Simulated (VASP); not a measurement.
# PPt3 (Pm-3m) in VASP: single point with PBE

Aim: the single point of PPt3 with PBE.

Program: VASP 6.6.1. These are calculated values, not measurements. Logs are shortened: lines on timing, memory, paths and dates and some standing lists are left out, and cuts for length are marked.

## 1. The cell of the first run

It takes space group Pm-3m (No. 221, cubic). Conventional cell: a = 4.298 Å, b = 4.298 Å, c = 4.298 Å, α = 90.00°, β = 90.00°, γ = 90.00°. Within 2.8 Å of P (site symmetry m-3m) lie 6 Pt at 2.15 Å. Pt (site symmetry 4/mmm) has 2 P at 2.15 Å within 2.8 Å.

## 2. Single point, PBE

INCAR

```
PREC = Accurate
ENCUT = 500
EDIFF = 1E-6
ISMEAR = 0
SIGMA = 0.1
LREAL = F
LASPH = T
NELM = 120
ALGO = Normal
ISIF = 2
LWAVE = F
LCHARG = F
GGA = PE
NBANDS = 26
GGA_COMPAT = F
```

KPOINTS

```
Automatic mesh
0
Gamma
  4 4 4
```

POSCAR

```
PPt3
1.0
    4.2981541883      0.0000000000      0.0000000000
    0.0000000000      4.2981541883      0.0000000000
    0.0000000000      0.0000000000      4.2981541883
P Pt
1 3
Direct
    0.0000000000      0.0000000000      0.0000000000
    0.5000000000      0.0000000000      0.0000000000
    0.0000000000      0.5000000000      0.0000000000
    0.0000000000      0.0000000000      0.5000000000
```

Potentials or basis: VASP PAW PBE potentials, release 64 (P, Pt).

Run with:

```console
cat potpaw_PBE.64/P/POTCAR potpaw_PBE.64/Pt/POTCAR > POTCAR
mpirun -np 1 vasp_std > vasp.out
```

OUTCAR:

```text
PREC = Accurate
   ENCUT = 500
   EDIFF = 1E-6
   ISMEAR = 0
   LREAL = F
   LASPH = T
   NELM = 120
   ISIF = 2
   GGA = PE

 ion  position               nearest neighbor table
   1  0.000  0.000  0.000-   2 2.15   3 2.15   4 2.15   4 2.15   3 2.15   2 2.15
   2  0.500  0.000  0.000-   1 2.15   1 2.15   4 3.04   4 3.04   3 3.04   3 3.04   3 3.04   4 3.04
                             4 3.04   3 3.04
   3  0.000  0.500  0.000-   1 2.15   1 2.15   4 3.04   4 3.04   2 3.04   2 3.04   4 3.04   4 3.04
                             2 3.04   2 3.04
   4  0.000  0.000  0.500-   1 2.15   1 2.15   3 3.04   2 3.04   2 3.04   3 3.04   3 3.04   3 3.04
                             2 3.04   2 3.04

  LATTYP: Found a simple cubic cell.
 ALAT       =     4.2981541883

  Lattice vectors:

 A1 = (   4.2981541883,   0.0000000000,   0.0000000000)
 A2 = (   0.0000000000,   4.2981541883,   0.0000000000)
 A3 = (   0.0000000000,   0.0000000000,   4.2981541883)

Analysis of symmetry for initial positions (statically):
=====================================================================
 Subroutine PRICEL returns:
 Original cell was already a primitive cell.

 Routine SETGRP: Setting up the symmetry group for a
 simple cubic supercell.

 Subroutine GETGRP returns: Found 48 space group operations
 (whereof 48 operations were pure point group operations)
 out of a pool of 48 trial point group operations.

The static configuration has the point symmetry O_h .

Analysis of symmetry for dynamics (positions and initial velocities):
=====================================================================
 Subroutine PRICEL returns:
 Original cell was already a primitive cell.

 Routine SETGRP: Setting up the symmetry group for a
 simple cubic supercell.

 Subroutine GETGRP returns: Found 48 space group operations
 (whereof 48 operations were pure point group operations)
 out of a pool of 48 trial point group operations.

The dynamic configuration has the point symmetry O_h .

 Subroutine INISYM returns: Found 48 space group operations
 (whereof 48 operations are pure point group operations),
 and found     1 'primitive' translations

----------------------------------------------------------------------------------------

                                     Primitive cell

  volume of cell :      79.4047

  direct lattice vectors                    reciprocal lattice vectors
     4.298154188  0.000000000  0.000000000     0.232658010  0.000000000  0.000000000
[... 76 lines left out ...]
   LREAL  =      F    real-space projection
   EDIFFG = 0.1E-04   stopping-criterion for IOM
   NSW    =      0    number of steps for IOM
   IBRION =     -1    ionic relax: 0-MD 1-quasi-New 2-CG
   NFREE  =      0    steps in history (QN), initial steepest desc. (CG)
   ISIF   =      2    stress and relaxation
   ISYM   =      2    0-nonsym 1-usesym 2-fastsym
   POTIM  = 0.5000    time-step for ionic-motion
   TEBEG  =    0.0;   TEEND  =   0.0 temperature during run
   PSTRESS=    0.0 pullay stress
   NELECT =      35.0000    total number of electrons
   NUPDOWN=      -1.0000    fix difference up-down
   EMIN   =  10.00;   EMAX   =-10.00  energy-range for DOS
   EFERMI =   0.00;   METHOD = LEGACY
   ISMEAR =     0;   SIGMA  =   0.10  broadening in eV -4-tet -1-fermi 0-gaus
   EFERMI_NEDOS =   21; number of points for ismear=-14 and -15
   IALGO  =     38    algorithm
   IMIX   =      4    mixing-type and parameters
     AMIX     =   0.40;   BMIX     =  1.00
     AMIX_MAG =   1.60;   BMIX_MAG =  1.00
  volume/ion in A,a.u.               =      19.85       133.96
  Fermi-wavevector in a.u.,A,eV,Ry     =   1.245897  2.354404 21.119775  1.552260
  Thomas-Fermi vector in A             =   2.380099
   LORBIT       =      0    0 simple, 1 ext, 2 COOP (PROOUT), +10 PAW based schemes
   GGA     = PE    functional components
   LHFCALC =     F    Hartree Fock is set to
   AEXX    =    0.0000 exact exchange contribution
   IVDW    =     0    specifies the selected vdW correction
   LEPSILON=     F    determine dielectric tensor
   LRPA    =     F    only Hartree local field effects (RPA)
 non-spin polarized calculation
 Gauss-broadening in eV      SIGMA  =   0.10
  energy-cutoff  :      500.00
  volume of cell :       79.40
 maximum number of plane-waves:      2040
 NGX is ok and might be reduce to    32

 number of electron      34.9999998 magnetization

 Free energy of the ion-electron system (eV)
  ---------------------------------------------------
  ext. energy  EPLUGINS =         0.00000000
  ---------------------------------------------------
  free energy    TOTEN  =       -21.40572332 eV

  energy without entropy =      -21.37298658  energy(sigma->0) =      -21.38935495

 E-fermi :   6.7450     XC(G=0): -10.7798

 val. band max:        6.7416992887   @ k =   0.5000   0.2500   0.0000
 cond. band min:       6.7468490681   @ k =   0.2500   0.2500   0.0000
 fundamental gap:      0.0051497794
 Fermi energy:         6.7449579261

 k-point     1 :       0.0000    0.0000    0.0000
  band No.  band energies     occupation
      1      -8.6944      2.00000
      2       0.9318      2.00000
      3       0.9318      2.00000
      4       0.9318      2.00000
      5       1.4104      2.00000
      6       2.5698      2.00000
[... 279 lines left out ...]
     25      16.5147      0.00000
     26      17.0215      0.00000

------------------------ aborting loop because EDIFF is reached ----------------------------------------

  FORCE on cell =-STRESS in cart. coord.  units (eV):
  Direction    XX          YY          ZZ          XY          YZ          ZX
  --------------------------------------------------------------------------------------
  -------------------------------------------------------------------------------------
  Total       10.1291925     10.1291925     10.1291925      0.0000000      0.0000000     -0.0000000
  in kB      204.3804894    204.3804894    204.3804894      0.0000000      0.0000000     -0.0000000
  external PRESSURE =     204.3804894 kB  Pullay stress =       0.0000000 kB

 VOLUME and BASIS-vectors are now :
 -----------------------------------------------------------------------------
  energy-cutoff  :      500.00
  volume of cell :       79.40
      direct lattice vectors                 reciprocal lattice vectors
     4.298154188  0.000000000  0.000000000     0.232658010  0.000000000  0.000000000
     0.000000000  4.298154188  0.000000000     0.000000000  0.232658010  0.000000000
     0.000000000  0.000000000  4.298154188     0.000000000  0.000000000  0.232658010

 POSITION                                       TOTAL-FORCE (eV/Angst)
 -----------------------------------------------------------------------------------
      0.00000      0.00000      0.00000         0.000000      0.000000      0.000000
      2.14908      0.00000      0.00000         0.000000      0.000000      0.000000
      0.00000      2.14908      0.00000         0.000000      0.000000      0.000000
      0.00000      0.00000      2.14908         0.000000      0.000000      0.000000
 -----------------------------------------------------------------------------------
    total drift:                                0.000000      0.000000     -0.000000

  FREE ENERGIE OF THE ION-ELECTRON SYSTEM (eV)
  ---------------------------------------------------
  free  energy   TOTEN  =       -21.4057233223 eV

  energy  without entropy=      -21.3729865771  energy(sigma->0) =      -21.38935495
```

OSZICAR:

```text
N       E                     dE             d eps       ncg     rms          rms(c)
DAV:   1     0.192806324198E+03    0.19281E+03   -0.16163E+04   520   0.117E+03
DAV:   2    -0.159883284678E+02   -0.20879E+03   -0.19588E+03   600   0.259E+02
DAV:   3    -0.226156447614E+02   -0.66273E+01   -0.65082E+01   588   0.452E+01
DAV:   4    -0.226936372487E+02   -0.77992E-01   -0.77929E-01   626   0.525E+00
DAV:   5    -0.226952383247E+02   -0.16011E-02   -0.16008E-02   626   0.765E-01    0.261E+01
DAV:   6    -0.214914029045E+02    0.12038E+01   -0.34378E+00   568   0.125E+01    0.123E+01
DAV:   7    -0.214232816780E+02    0.68121E-01   -0.12305E-01   558   0.213E+00    0.592E+00
DAV:   8    -0.214063025240E+02    0.16979E-01   -0.10606E-02   626   0.673E-01    0.564E-01
DAV:   9    -0.214057221496E+02    0.58037E-03   -0.97329E-04   596   0.206E-01    0.178E-01
DAV:  10    -0.214057177012E+02    0.44483E-05   -0.12864E-04   576   0.686E-02    0.482E-02
DAV:  11    -0.214057216189E+02   -0.39176E-05   -0.12001E-05   596   0.178E-02    0.160E-02
DAV:  12    -0.214057237775E+02   -0.21587E-05   -0.16823E-06   522   0.680E-03    0.799E-03
DAV:  13    -0.214057233223E+02    0.45524E-06   -0.33167E-07   374   0.308E-03
   1 F= -.21405723E+02 E0= -.21389355E+02  d E =-.327367E-01
```

stdout:

```text
POSCAR found type information on POSCAR P Pt
 POSCAR found :  2 types and       4 ions
 scaLAPACK will be used
 LDA part: xc-table for (Slater+PW92), standard interpolation
 POSCAR, INCAR and KPOINTS ok, starting setup
 FFT: planning ... GRIDC
 FFT: planning ... GRID_SOFT
 FFT: planning ... GRID
 WAVECAR not read
 entering main loop
```

Wall time 19 s (1 thread of Intel Xeon 8481C, shared host); peak memory 0.18 GiB.

What came out:

```yaml
Free_energy: -21.4057 eV
Pressure: 20.4 GPa
Band_gap_on_the_k_mesh: zero (an odd number of electrons rules out a gap without spin polarisation)
```

Caveat: the k points lie up to 0.37 Å⁻¹ apart, too coarse for converged energies and pressures of a metal; spin-orbit coupling is left out, which moves the levels of the heavy elements.
